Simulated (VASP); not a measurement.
# BaO (I4/mmm) in VASP: a series of runs, part 3 of 3

VASP 6.6.1. The steps go on from the part before.

## Step 4: Electric field gradients, LDA (zz strain of +2 %)

Input file INCAR:

```
ALGO = Normal
EDIFF = 1E-8
ENCUT = 520
GGA_COMPAT = F
ISIF = 2
ISMEAR = -1
LASPH = T
LCHARG = F
LEFG = T
LREAL = F
LWAVE = F
NBANDS = 15
NELM = 120
PREC = Accurate
SIGMA = 0.02
```

Input file KPOINTS:

```
k-points
0
Gamma
  8 8 8
```

Input file POSCAR:

```
BaO
1.0
    0.0000000000      2.7500000000      2.8050000000
    2.7500000000      0.0000000000      2.8050000000
    2.7500000000      2.7500000000      0.0000000000
Ba O
1 1
Direct
    0.0000000000      0.0000000000      0.0000000000
    0.5000000000      0.5000000000      0.5000000000
```

Potentials or basis: VASP PAW LDA potentials, release 64 (Ba_sv, O).

Launch:

```
$ cat potpaw_LDA.64/Ba_sv/POTCAR potpaw_LDA.64/O/POTCAR > POTCAR
$ mpirun -np 1 vasp_std > vasp.out
```

OUTCAR:

```text
EDIFF = 1E-8
   ENCUT = 520
   ISIF = 2
   ISMEAR = -1
   LASPH = T
   LREAL = F
   NELM = 120
   PREC = Accurate

 ion  position               nearest neighbor table
   1  0.000  0.000  0.000-   2 2.75   2 2.75   2 2.75   2 2.75   2 2.81   2 2.81
   2  0.500  0.500  0.500-   1 2.75   1 2.75   1 2.75   1 2.75   1 2.81   1 2.81

  LATTYP: Found a body centered tetragonal cell.
 ALAT       =     3.8890872965
 C/A-ratio  =     1.4424978336

  Lattice vectors:

 A1 = (  -2.7500000000,   0.0000000000,   2.8050000000)
 A2 = (   2.7500000000,   0.0000000000,   2.8050000000)
 A3 = (   0.0000000000,   2.7500000000,  -2.8050000000)

Analysis of symmetry for initial positions (statically):
=====================================================================
 Subroutine PRICEL returns:
 Original cell was already a primitive cell.

 Routine SETGRP: Setting up the symmetry group for a
 body centered tetragonal supercell.

 Subroutine GETGRP returns: Found 16 space group operations
 (whereof 16 operations were pure point group operations)
 out of a pool of 16 trial point group operations.

The static configuration has the point symmetry D_4h.

Analysis of symmetry for dynamics (positions and initial velocities):
=====================================================================
 Subroutine PRICEL returns:
 Original cell was already a primitive cell.

 Routine SETGRP: Setting up the symmetry group for a
 body centered tetragonal supercell.

 Subroutine GETGRP returns: Found 16 space group operations
 (whereof 16 operations were pure point group operations)
 out of a pool of 16 trial point group operations.

The dynamic configuration has the point symmetry D_4h.

 Subroutine INISYM returns: Found 16 space group operations
 (whereof 16 operations are pure point group operations),
 and found     1 'primitive' translations

----------------------------------------------------------------------------------------

                                     Primitive cell

  volume of cell :      42.4256

  direct lattice vectors                    reciprocal lattice vectors
     0.000000000  2.750000000  2.805000000    -0.181818182  0.181818182  0.178253119
     2.750000000  0.000000000  2.805000000     0.181818182 -0.181818182  0.178253119
     2.750000000  2.750000000  0.000000000     0.181818182  0.181818182 -0.178253119

  length of vectors
     3.928170694  3.928170694  3.889087297     0.312873580  0.312873580  0.312873580

  position of ions in fractional coordinates (direct lattice)
     0.000000000  0.000000000  0.000000000
     0.500000000  0.500000000  0.500000000

  ion indices of the primitive-cell ions
   primitive index   ion index
                 1           1
                 2           2

----------------------------------------------------------------------------------------

 KPOINTS: k-points

Automatic generation of k-mesh.
 Grid dimensions read from file:
 generate k-points for:    8    8    8

 Generating k-lattice:

  Cartesian coordinates                     Fractional coordinates (reciprocal lattice)
[... 75 lines left out ...]
   ISMEAR =    -1;   SIGMA  =   0.02  broadening in eV -4-tet -1-fermi 0-gaus
   EFERMI_NEDOS =   21; number of points for ismear=-14 and -15
   IALGO  =     38    algorithm
   IMIX   =      4    mixing-type and parameters
     AMIX     =   0.40;   BMIX     =  1.00
     AMIX_MAG =   1.60;   BMIX_MAG =  1.00
  volume/ion in A,a.u.               =      21.21       143.15
  Fermi-wavevector in a.u.,A,eV,Ry     =   1.182784  2.235137 19.034248  1.398978
  Thomas-Fermi vector in A             =   2.319031
   LORBIT       =      0    0 simple, 1 ext, 2 COOP (PROOUT), +10 PAW based schemes
   GGA     = CA    functional components
   LHFCALC =     F    Hartree Fock is set to
   AEXX    =    0.0000 exact exchange contribution
   IVDW    =     0    specifies the selected vdW correction
   LEPSILON=     F    determine dielectric tensor
   LRPA    =     F    only Hartree local field effects (RPA)
 non-spin polarized calculation
  energy-cutoff  :      520.00
  volume of cell :       42.43
 maximum number of plane-waves:      1168
 NGX is ok and might be reduce to    30
   NGX = 15   NGY = 15   NGZ = 15

 number of electron      15.9999999 magnetization

 Free energy of the ion-electron system (eV)
  ---------------------------------------------------
  ext. energy  EPLUGINS =         0.00000000
  ---------------------------------------------------
  free energy    TOTEN  =       -13.09830668 eV

  energy without entropy =      -13.09830668  energy(sigma->0) =      -13.09830668

 E-fermi :   1.9856     XC(G=0): -10.0754

 val. band max:        1.5862774979   @ k =   0.5000   0.0000   0.5000
 cond. band min:       3.3439502962   @ k =   0.5000   0.0000   0.5000
 fundamental gap:      1.7576727984
 Fermi energy:         1.9855955653

 k-point     1 :       0.0000    0.0000    0.0000
  band No.  band energies     occupation
      1     -24.2023      2.00000
      2     -13.1541      2.00000
      3      -8.7170      2.00000
      4      -8.7110      2.00000
      5      -8.7110      2.00000
      6       1.1131      2.00000
      7       1.2096      2.00000
      8       1.2096      2.00000
      9       4.8642      0.00000
     10       6.0506      0.00000
     11       6.1963      0.00000
     12       6.1963      0.00000
     13       8.3350      0.00000
     14       8.6091      0.00000
[... 401 lines left out ...]
      2     -13.7200      2.00000
      3      -8.9831      2.00000
      4      -8.9358      2.00000
      5      -8.8819      2.00000
      6      -0.0846      2.00000
      7       0.3696      2.00000
      8       0.5558      2.00000
      9       5.5661      0.00000
     10       7.4235      0.00000
     11       8.4817      0.00000
     12       8.7212      0.00000
     13      10.5842      0.00000
     14      11.0786      0.00000
     15      15.5087      0.00000

 [... further k-points ...]
[... 5 lines left out ...]
  --------------------------------------------------------------------------------------
  -------------------------------------------------------------------------------------
  Total       -0.4653753     -0.4653753     -0.9323589      0.0000000     -0.0000000      0.0000000
  in kB      -17.5746103    -17.5746103    -35.2099548      0.0000000     -0.0000000      0.0000000
  external PRESSURE =     -23.4530585 kB  Pullay stress =       0.0000000 kB

 VOLUME and BASIS-vectors are now :
 -----------------------------------------------------------------------------
  energy-cutoff  :      520.00
  volume of cell :       42.43
      direct lattice vectors                 reciprocal lattice vectors
     0.000000000  2.750000000  2.805000000    -0.181818182  0.181818182  0.178253119
     2.750000000  0.000000000  2.805000000     0.181818182 -0.181818182  0.178253119
     2.750000000  2.750000000  0.000000000     0.181818182  0.181818182 -0.178253119

 POSITION                                       TOTAL-FORCE (eV/Angst)
 -----------------------------------------------------------------------------------
      0.00000      0.00000      0.00000         0.000000      0.000000      0.000000
      2.75000      2.75000      2.80500         0.000000     -0.000000     -0.000000
 -----------------------------------------------------------------------------------
    total drift:                                0.000000      0.000000      0.000000

  FREE ENERGIE OF THE ION-ELECTRON SYSTEM (eV)
  ---------------------------------------------------
  free  energy   TOTEN  =       -13.0983066824 eV

  energy  without entropy=      -13.0983066824  energy(sigma->0) =      -13.09830668

 Electric field gradients (V/A^2)
---------------------------------------------------------------------
 ion       V_xx      V_yy      V_zz      V_xy      V_xz      V_yz
---------------------------------------------------------------------
   1     -16.013   -16.013    32.027    -0.000    -0.000    -0.000
   2      -3.891    -3.891     7.781    -0.000    -0.000    -0.000
---------------------------------------------------------------------

 Electric field gradients after diagonalization (V/A^2)
 (convention: |V_zz| > |V_xx| > |V_yy|)
----------------------------------------------------------------------
 ion       V_xx      V_yy      V_zz     asymmetry (V_yy - V_xx)/ V_zz
----------------------------------------------------------------------
   1     -16.014   -16.013    32.027       0.000
   2      -3.891    -3.890     7.781       0.000
----------------------------------------------------------------------

           NMR quadrupolar parameters

 Cq : quadrupolar parameter    Cq=e*Q*V_zz/h
 eta: asymmetry parameters     (V_yy - V_xx)/ V_zz
 Q  : nuclear electric quadrupole moment in mb (millibarn)
----------------------------------------------------------------------
 ion       Cq(MHz)       eta       Q (mb)
----------------------------------------------------------------------
   1       0.077       0.000       1.000
   2       0.019       0.000       1.000
----------------------------------------------------------------------
```

stdout:

```text
POSCAR found type information on POSCAR BaO
 POSCAR found :  2 types and       2 ions
 scaLAPACK will be used
 LDA part: xc-table for (Slater(with rela. corr.)+CA(PZ))
 , standard interpolation
 POSCAR, INCAR and KPOINTS ok, starting setup
 FFT: planning ... GRIDC
 FFT: planning ... GRID_SOFT
 FFT: planning ... GRID
 WAVECAR not read
 entering main loop
ion   1

ion   2
```

Run time: 22 s. Hardware: 1 thread of Intel Xeon Platinum 8559C (Emerald Rapids), shared host; peak memory 0.17 GiB.

Results:

| Quantity | Value |
| --- | --- |
| Free energy | -13.0983 eV |
| Pressure | -2.3 GPa |
| Band gap on the k mesh | 1.76 eV, direct |

Electric field gradients, principal values (V/Å²):
| atom | least | middle | greatest (by size) |
| --- | --- | --- | --- |
| 1 Ba | -16.013 | -16.014 | 32.027 |
| 2 O | -3.890 | -3.891 | 7.781 |

Caveat: the cell differs from its parent crystal (zz strain of +2 %); without QUAD_EFG the Cq values of the log hold for a quadrupole moment of 1 mb, not for the nuclei; spin-orbit coupling is left out, which moves the levels of the heavy elements. A k mesh can miss the band edges.

## Step 5: Electric field gradients, LDA (zz strain of +2 %)

Input file INCAR:

```
PREC = Accurate
ENCUT = 520
EDIFF = 1E-8
ISMEAR = -1
SIGMA = 0.02
LREAL = False
LASPH = True
NELM = 120
ALGO = Normal
ISIF = 2
LWAVE = False
LCHARG = False
GGA = CA
LEFG = True
NBANDS = 15
GGA_COMPAT = False
```

Input file KPOINTS:

```
regular mesh
0
Gamma
  8 8 8
```

POSCAR is that of step 4.

Potentials or basis: VASP PAW LDA potentials, release 64 (Ba_sv, O).

Launch:

```
$ cat potpaw_LDA.64/Ba_sv/POTCAR potpaw_LDA.64/O/POTCAR > POTCAR
$ mpirun -np 1 vasp_std > vasp.out
```

OUTCAR:

```text
PREC = Accurate
   ENCUT = 520
   EDIFF = 1E-8
   ISMEAR = -1
   LREAL = False
   LASPH = True
   NELM = 120
   ISIF = 2
   GGA = CA

 ion  position               nearest neighbor table
   1  0.000  0.000  0.000-   2 2.75   2 2.75   2 2.75   2 2.75   2 2.81   2 2.81
   2  0.500  0.500  0.500-   1 2.75   1 2.75   1 2.75   1 2.75   1 2.81   1 2.81

  LATTYP: Found a body centered tetragonal cell.
 ALAT       =     3.8890872965
 C/A-ratio  =     1.4424978336

  Lattice vectors:

 A1 = (  -2.7500000000,   0.0000000000,   2.8050000000)
 A2 = (   2.7500000000,   0.0000000000,   2.8050000000)
 A3 = (   0.0000000000,   2.7500000000,  -2.8050000000)

Analysis of symmetry for initial positions (statically):
=====================================================================
 Subroutine PRICEL returns:
 Original cell was already a primitive cell.

[... 622 lines left out ...]
  energy-cutoff  :      520.00
  volume of cell :       42.43
      direct lattice vectors                 reciprocal lattice vectors
     0.000000000  2.750000000  2.805000000    -0.181818182  0.181818182  0.178253119
     2.750000000  0.000000000  2.805000000     0.181818182 -0.181818182  0.178253119
     2.750000000  2.750000000  0.000000000     0.181818182  0.181818182 -0.178253119

 POSITION                                       TOTAL-FORCE (eV/Angst)
 -----------------------------------------------------------------------------------
      0.00000      0.00000      0.00000         0.000000      0.000000      0.000000
      2.75000      2.75000      2.80500         0.000000     -0.000000     -0.000000
 -----------------------------------------------------------------------------------
    total drift:                                0.000000      0.000000      0.000000

  FREE ENERGIE OF THE ION-ELECTRON SYSTEM (eV)
  ---------------------------------------------------
  free  energy   TOTEN  =       -13.0983066824 eV

  energy  without entropy=      -13.0983066824  energy(sigma->0) =      -13.09830668

 Electric field gradients (V/A^2)
---------------------------------------------------------------------
 ion       V_xx      V_yy      V_zz      V_xy      V_xz      V_yz
---------------------------------------------------------------------
   1     -16.013   -16.013    32.027    -0.000    -0.000    -0.000
   2      -3.891    -3.891     7.781    -0.000    -0.000    -0.000
---------------------------------------------------------------------

 Electric field gradients after diagonalization (V/A^2)
 (convention: |V_zz| > |V_xx| > |V_yy|)
----------------------------------------------------------------------
 ion       V_xx      V_yy      V_zz     asymmetry (V_yy - V_xx)/ V_zz
----------------------------------------------------------------------
   1     -16.014   -16.013    32.027       0.000
   2      -3.891    -3.890     7.781       0.000
----------------------------------------------------------------------

           NMR quadrupolar parameters

 Cq : quadrupolar parameter    Cq=e*Q*V_zz/h
 eta: asymmetry parameters     (V_yy - V_xx)/ V_zz
 Q  : nuclear electric quadrupole moment in mb (millibarn)
----------------------------------------------------------------------
 ion       Cq(MHz)       eta       Q (mb)
----------------------------------------------------------------------
   1       0.077       0.000       1.000
   2       0.019       0.000       1.000
----------------------------------------------------------------------
```

Wall time 25 s (1 thread of Intel Xeon Platinum 8559C (Emerald Rapids), shared host); peak memory 0.17 GiB.

What came out:

| Quantity | Value |
| --- | --- |
| Free energy | -13.0983 eV |
| Pressure | -2.3 GPa |
| Band gap on the k mesh | 1.76 eV, direct |

Electric field gradients, principal values (V/Å²):
| atom | least | middle | greatest (by size) |
| --- | --- | --- | --- |
| 1 Ba | -16.013 | -16.014 | 32.027 |
| 2 O | -3.890 | -3.891 | 7.781 |

Caveat: the cell differs from its parent crystal (zz strain of +2 %); without QUAD_EFG the Cq values of the log hold for a quadrupole moment of 1 mb, not for the nuclei; spin-orbit coupling is left out, which moves the levels of the heavy elements.
